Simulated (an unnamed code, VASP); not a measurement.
**One calculation of Cu2Au, two programs**

```
Cu Au
1.0
     0.00000    2.78166    2.78166
     2.78166    0.00000    2.78166
     2.78166    2.78166    0.00000
Cu Au
2 1
Direct
  0.25000 0.25000 0.25000
  0.75000 0.75000 0.75000
  0.00000 0.00000 0.00000
```

Alike in both runs: task relaxation of cell and atoms; functional PBE; k mesh 6 × 6 × 6; occupations gaussian, width 0.1 eV; no spin polarisation.

```csv
,VASP,unnamed code
version,VASP 6.6.1,unnamed code
potentials or method,"VASP PAW PBE potentials, release 64 (Cu, Au), cutoff 600 eV","scalar-relativistic, plane waves, PAW"
valence electrons in the cell,33,57
```

|  | VASP | unnamed code | unnamed code less VASP |
| --- | --- | --- | --- |
| gap on the k mesh at the Fermi level, each at its own relaxed structure (eV) | none | none | - |
| relaxed volume (Å³/atom) | 17.36 | 17.25 | -0.104 |
| relaxed cell length with the largest relative difference (Å) | 4.191 | 4.183 | -0.0083 |

A gap of «none» marks a metal or a gap that the smearing closes. VASP's potentials hold 33 valence electrons a cell and the unnamed code's 57, so a difference there can come from the potentials and not from the codes.

Spin-orbit coupling is off throughout. Noted on VASP's run: the volume moved by over 15 %.

Run times:

|  | VASP | unnamed code |
| --- | --- | --- |
| wall time | not given | 9.8 s |
| run on | 1 core | 1 thread |
| processor | Intel Xeon 6975P-C (Granite Rapids) | Arm Neoverse V1 |
| launch command | `mpirun -np 1 vasp_std > vasp.out` | `dft run input.yaml --threads 1 --pin off --max-ram 2560MiB --backend cpu --events-out ev --progress --plain --runs-dir out` |

Each time is that of a single run on a host shared with other jobs, which can slow it. The unnamed code's time covers its whole relaxation, of 5 steps. The unnamed code was a development build.
